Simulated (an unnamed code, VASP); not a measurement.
# Two plane-wave programs on Ge

```
Ge
1.0
     4.03465    0.00000    0.00000
    -2.01733    3.49411    0.00000
     0.00000    0.00000    6.55949
Ge
4
Direct
  0.33333 0.66667 0.99900
  0.66667 0.33333 0.49900
  0.33333 0.66667 0.37500
  0.66667 0.33333 0.87500
```

Change from the starting cell: strained cell.

Alike in both runs: functional r2SCAN; k mesh 9 × 9 × 6; occupations gaussian, width 0.01 eV; no spin polarisation.

The unnamed code relaxed the structure, and its values are those at the end. VASP's run is a single point on that final structure, the one shown.

|  | VASP | unnamed code |
| --- | --- | --- |
| version | VASP 6.6.1 | unnamed code |
| potentials or method | VASP PAW PBE potentials, release 64 (Ge_d) | scalar-relativistic, plane waves, PAW |
| plane-wave cutoff (eV) | 550 | 500 |
| valence electrons in the cell | 56 | 56 |

```csv
,VASP,unnamed code,unnamed code less VASP
gap on the k mesh at the Fermi level (eV),none,none,-
pressure (GPa),-0.8,-0.9,-0.13
```

VASP's potentials were made for PBE, not for r2SCAN. A gap of «none» marks a metal or a gap that the smearing closes. The unnamed code's warnings: stress scf threshold loose.

Time and hardware:

- unnamed code: 15 s of wall time on 4 threads of an Arm Neoverse V2, started by `dft run input.yaml --threads 4 --pin off --max-ram 10240MiB --backend cpu --events-out ev --progress --plain --runs-dir out`.

Each run was timed once on a shared host, so it is rough. The unnamed code's time covers its whole relaxation, of 3 steps. The unnamed code was a development build. These times show the scale of the cost.
